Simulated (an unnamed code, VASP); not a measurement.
# One calculation of KCdCO3F, two programs

```
K Cd C O F
1.0
     5.13240    0.00000    0.00000
    -2.56620    4.44479    0.00000
     0.00000    0.00000    4.43240
K Cd C O F
1 1 1 3 1
Direct
  0.00000 0.00000 0.00000
  0.66667 0.33333 0.50000
  0.33333 0.66667 0.50000
  0.19250 0.38500 0.50000
  0.19250 0.80750 0.50000
  0.61500 0.80750 0.50000
  0.66667 0.33333 0.00000
```

Alike in both runs: task single point; functional PBE; k mesh 6 × 6 × 4; occupations gaussian, width 0.1 eV; no spin polarisation.

```csv
,VASP,unnamed code
version,VASP 6.6.1,unnamed code
potentials or method,"VASP PAW PBE potentials, release 64 (K_sv, Cd, C, O, F)","scalar-relativistic, plane waves, PAW"
plane-wave cutoff (eV),520,420
valence electrons in the cell,50,58
```

|  | VASP | unnamed code | unnamed code less VASP |
| --- | --- | --- | --- |
| gap on the k mesh at the Fermi level (eV) | 1.69 | 1.71 | +0.025 |
| least direct gap on the mesh (eV) | 1.69 | 1.72 | +0.025 |
| pressure (GPa) | 7.0 | 6.1 | -0.87 |
| traceless stress, the component that is largest in VASP (GPa) | -5.64 | -5.16 | +0.483 |
| rms of the force components (eV/Å) | 1.303 | 1.180 | -0.1229 |

Atom by atom the forces differ by 0.123 eV/Å (rms over components). VASP's potentials hold 50 valence electrons a cell and the unnamed code's 58, so a difference there can come from the potentials and not from the codes.

Noted on VASP's run: the standard files for N, O and F lose accuracy on very short bonds.

Cost of the runs:

- unnamed code: 5.9 s of wall time on 1 thread of an Intel Xeon Platinum 8375C (Ice Lake), started by `dft run input.yaml --threads 1 --pin off --max-ram 3072MiB --backend cpu --events-out ev --progress --plain --runs-dir out`.

Each run was timed once on a shared host, so it is rough. A run may also have computed things that aren't shown. The unnamed code was a development build. These times show the scale of the cost.
